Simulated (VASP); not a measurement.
# TaSi5B2 (P-3m1) in VASP: notebook, part 2 of 2

VASP 6.6.1. Earlier steps stand in the parts before.

## Step 3: Single point, PBE

This run uses another cell than the first one, of 13.49 Å³/atom.

File INCAR:

```
PREC     = Accurate       # precision mode
ENCUT    = 520            # plane-wave cutoff, eV
EDIFF    = 1E-6           # SCF threshold, eV
ISMEAR   = 0              # smearing method
SIGMA    = 0.1            # smearing width, eV
LREAL    = F              # projectors in reciprocal space
LASPH    = T              # aspherical terms in the spheres
NELM     = 80             # most SCF steps
ALGO     = Normal         # electronic algorithm
ISIF     = 2              # what is computed and relaxed
LWAVE    = F              # write WAVECAR
LCHARG   = F              # write CHGCAR
GGA      = PE             # functional
NBANDS   = 28             # bands
```

File KPOINTS:

```
regular mesh
0
Gamma
  12 12 4
```

File POSCAR:

```
TaSi5B2
1.0
    3.2182620740      0.0000000000      0.0000000000
   -1.6091310370      2.7870967121      0.0000000000
    0.0000000000      0.0000000000     12.0328396812
Ta Si B
1 5 2
Direct
    0.0000000000      0.0000000000      0.5000000000
    0.3333333333      0.6666666667      0.1369424081
    0.6666666667      0.3333333333      0.8630575919
    0.0000000000      0.0000000000      0.2878082962
    0.0000000000      0.0000000000      0.7121917038
    0.0000000000      0.0000000000      0.0000000000
    0.3333333333      0.6666666667      0.6251222123
    0.6666666667      0.3333333333      0.3748777877
```

Potentials or basis: VASP PAW PBE potentials, release 64 (Ta_pv, Si, B).

The run is started by

```
> cat potpaw_PBE.64/Ta_pv/POTCAR potpaw_PBE.64/Si/POTCAR potpaw_PBE.64/B/POTCAR > POTCAR
> mpirun -np 1 vasp_std > vasp.out
```

Run time: 3.3 min. Hardware: 1 thread of Intel Xeon Platinum 8375C at 2.90GHz (Ice Lake), shared host; peak memory 0.34 GiB.

The run converged. Its results:

- Free energy: -50.6847 eV
- Pressure: 0.0 GPa
- Largest force: 0.016 eV/Å
- Band gap on the k mesh: zero (an odd number of electrons rules out a gap without spin polarisation)

Forces on the atoms (eV/Å):
```
Ta   0.000  0.000  0.000
Si   0.000  0.000  0.002
Si   0.000  0.000 -0.002
Si   0.000  0.000 -0.007
Si   0.000  0.000  0.007
Si   0.000  0.000  0.000
B    0.000  0.000  0.016
B    0.000  0.000 -0.016
```

Levels at points of the mesh, in eV from the Fermi level:
```csv
k point,band 15,band 16,band 17,band 18,band 19,band 20,band 21,band 22,band 23,band 24
"(0.00, 0.00, 0.00)",0.95,0.95,1.14,1.14,2.38,2.38,3.14,3.14,4.40,4.55
"(0.50, 0.00, 0.00)",-2.63,-1.59,-1.49,-1.00,-0.33,0.19,0.96,1.16,2.14,3.01
"(0.00, 0.00, 0.50)",0.94,1.15,1.15,1.23,2.40,2.40,3.05,3.05,4.08,4.65
"(0.50, 0.00, 0.50)",-2.65,-1.94,-1.35,-1.23,-0.68,0.09,1.29,1.62,2.00,2.66
```

Caveat: spin-orbit coupling is left out, which moves the levels of the heavy elements; an odd number of electrons without spin polarisation forces a metal; a magnetic or distorted state may lie lower.

## Step 4: Relaxation of cell and atoms, PBE

This run uses another cell than the first one, of 13.53 Å³/atom.

File INCAR:

```
SYSTEM = TaSi5B2
PREC     = Accurate       ! precision mode
ENCUT    = 600            ! plane-wave cutoff, eV
EDIFF    = 1E-6           ! SCF threshold, eV
ISMEAR   = 0              ! smearing method
SIGMA    = 0.1            ! smearing width, eV
LREAL    = .False.        ! projectors in reciprocal space
LASPH    = .True.         ! aspherical terms in the spheres
NELM     = 60             ! most SCF steps
ALGO     = Normal         ! electronic algorithm
ISIF     = 3              ! what is computed and relaxed
LWAVE    = .False.        ! write WAVECAR
LCHARG   = .False.        ! write CHGCAR
GGA      = PE             ! functional
IBRION   = 2              ! ionic algorithm
NSW      = 100            ! ionic steps
EDIFFG   = -0.01          ! ionic threshold
```

File KPOINTS:

```
Automatic mesh
0
Gamma
  12 12 4
  0 0 0
```

File POSCAR:

```
TaSi5B2
1.0
    3.2478708960      0.0000000000      0.0000000000
   -1.6239354480      2.8127387041      0.0000000000
    0.0000000000      0.0000000000     11.8480947355
Ta Si B
1 5 2
Direct
    0.0000000000      0.0000000000      0.5000000000
    0.3333333333      0.6666666667      0.1363343253
    0.6666666667      0.3333333333      0.8636656747
    0.0000000000      0.0000000000      0.2866455808
    0.0000000000      0.0000000000      0.7133544192
    0.0000000000      0.0000000000      0.0000000000
    0.3333333333      0.6666666667      0.6262414169
    0.6666666667      0.3333333333      0.3737585831
```

The run is started by

```
> cat potpaw_PBE.64/Ta_pv/POTCAR potpaw_PBE.64/Si/POTCAR potpaw_PBE.64/B/POTCAR > POTCAR
> mpirun -np 1 vasp_std > vasp.out
```

It took 19 min on 1 thread of Intel Xeon Platinum 8375C at 2.90GHz (Ice Lake), shared host; peak memory 0.41 GiB.

Results (log left out):

| Item | Value |
| --- | --- |
| Free energy | -50.6871 eV |
| Relaxed volume | 13.50 Å³/atom |
| Relaxed cell | a = 3.219 Å, b = 3.219 Å, c = 12.031 Å, α = 90.00°, β = 90.00°, γ = 120.00° |
| Space group after relaxing (to 0.1 Å) | P-3m1 (No. 164) |
| Energy gained by relaxing | 2.9 meV/atom |
| Ionic steps | 10 |
| Pressure after relaxing | 0.0 GPa |
| Largest force after relaxing | 0.007 eV/Å |
| Band gap on the k mesh | zero (an odd number of electrons rules out a gap without spin polarisation) |

Forces in eV/Å, atoms in the order of the input:
```
Ta   0.000  0.000  0.000
Si   0.000  0.000  0.007
Si   0.000  0.000 -0.007
Si   0.000  0.000  0.004
Si   0.000  0.000 -0.004
Si   0.000  0.000  0.000
B    0.000  0.000  0.002
B    0.000  0.000 -0.002
```

The path:
| step | energy change (eV) | largest force (eV/Å) | pressure (GPa) | volume (Å³) |
| --- | --- | --- | --- | --- |
| 1 | 0.0000 | 0.1628 | 0.11 | 108.24 |
| 2 | -0.0179 | 0.2147 | -0.83 | 108.38 |
| 3 | -0.0183 | 0.1696 | -0.71 | 108.36 |
| 4 | -0.0213 | 0.0885 | 0.49 | 107.47 |
| 5 | -0.0214 | 0.1010 | 0.32 | 107.60 |
| 6 | -0.0227 | 0.0478 | 0.17 | 107.76 |
| 7 | -0.0231 | 0.0382 | -0.07 | 108.03 |
| 8 | -0.0232 | 0.0356 | -0.01 | 107.95 |
| 9 | -0.0234 | 0.0130 | -0.01 | 107.96 |
| 10 | -0.0234 | 0.0073 | -0.02 | 107.96 |

Final structure:
```
Ta Si B
1.0
     3.21903    0.00000    0.00000
    -1.60952    2.78776    0.00000
     0.00000    0.00000   12.03078
Ta Si B
1 5 2
Direct
  0.00000 0.00000 0.50000
  0.33333 0.66667 0.13683
  0.66667 0.33333 0.86317
  0.00000 0.00000 0.28769
  0.00000 0.00000 0.71231
  0.00000 0.00000 0.00000
  0.33333 0.66667 0.62526
  0.66667 0.33333 0.37474
```

Levels at points of the mesh, in eV from the Fermi level:
| k point | band 17 | band 18 | band 19 | band 20 | band 21 | band 22 |
| --- | --- | --- | --- | --- | --- | --- |
| (0.00, 0.00, 0.00) | 1.13 | 1.13 | 2.37 | 2.37 | 3.13 | 3.13 |
| (0.50, 0.00, 0.00) | -1.50 | -1.00 | -0.34 | 0.19 | 0.96 | 1.16 |
| (0.00, 0.00, 0.50) | 1.14 | 1.24 | 2.39 | 2.39 | 3.05 | 3.05 |
| (0.50, 0.00, 0.50) | -1.35 | -1.23 | -0.69 | 0.09 | 1.29 | 1.62 |

Caveat: spin-orbit coupling is left out, which moves the levels of the heavy elements; an odd number of electrons without spin polarisation forces a metal; a magnetic or distorted state may lie lower.

## Step 5: Overview

| task | cell | k mesh | cutoff (eV) | smearing | gap on the mesh (eV) | pressure (GPa) | relaxed volume (Å³/atom) | largest force (eV/Å) |
| --- | --- | --- | --- | --- | --- | --- | --- | --- |
| relaxation of cell and atoms | relaxed from a = 4.039, b = 4.039, c = 7.815 Å, angles 90.0, 90.0, 120.0°, 8 atoms, atomic positions A | 5 × 5 × 2 | 600 | gaussian 0.2 eV | none | 0.1 | 13.44 | 0.08 |
| single point | a = 3.218, b = 3.218, c = 12.033 Å, angles 90.0, 90.0, 120.0°, 8 atoms, atomic positions B | 12 × 12 × 4 | 520 | gaussian 0.1 eV | none | 0.0 | - | 0.02 |
| relaxation of cell and atoms | relaxed from a = 3.248, b = 3.248, c = 11.848 Å, angles 90.0, 90.0, 120.0°, 8 atoms, atomic positions C | 12 × 12 × 4 | 600 | gaussian 0.1 eV | none | 0.0 | 13.50 | 0.01 |

Alike in all rows: level PBE; potentials or basis VASP PAW PBE potentials, release 64 (Ta_pv, Si, B); no spin polarisation.

Caveats: some runs use coarse meshes; spin-orbit coupling is left out, which moves the levels of the heavy elements; an odd number of electrons without spin polarisation forces a metal; a magnetic or distorted state may lie lower; a cell axis changed by over 15 % at a fixed basis, so the end point is rough (at least some runs); the relaxation stopped at a loose force limit of 0.08 eV/Å, so its end isn't a converged minimum (at least some runs).

Absolute energies hang on the potentials; compare differences alone.
